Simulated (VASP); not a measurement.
Al32SiP31 (a cell with a defect), 64 atoms in the cell. The cell holds a defect, 64 atoms: a = 10.940 Å, b = 10.940 Å, c = 10.940 Å, α = 90.00°, β = 90.00°, γ = 90.00°. 

| Item | Value |
| --- | --- |
| Program | VASP 6.6.1 |
| Task | single point |
| Functional | PBEsol |
| Potentials or basis | VASP PAW PBE potentials, release 64 (Al, P, Si) |
| Cutoff | 400 eV |
| k mesh | 1 × 1 × 1, shifted |
| Occupations | fermi-dirac, width 0.05 eV |
| Spin | no spin polarisation |
| Dipole correction | no |
| Further INCAR settings | LREAL = Auto; ALGO = Normal; EDIFF = 1e-06; NBANDS = 166; ISYM = 0 |

Potentials or basis: VASP PAW PBE potentials, release 64 (Al, P, Si).

The run is started by

```console
$ cat potpaw_PBE.64/Al/POTCAR potpaw_PBE.64/P/POTCAR potpaw_PBE.64/Si/POTCAR > POTCAR
$ mpirun -np 1 vasp_std > vasp.out
```

Hardware: 1 thread of Intel(R) Xeon(R) Platinum 8259CL CPU @ 2.50GHz (Skylake/Cascade Lake), with other jobs on the host.

Problem. How long does it take, and how much memory?

Solution. It took 20 min on 1 thread of Intel(R) Xeon(R) Platinum 8259CL CPU @ 2.50GHz (Skylake/Cascade Lake) (shared host), peak memory 0.93 GiB. Counts: scf iterations 14, k points 4.
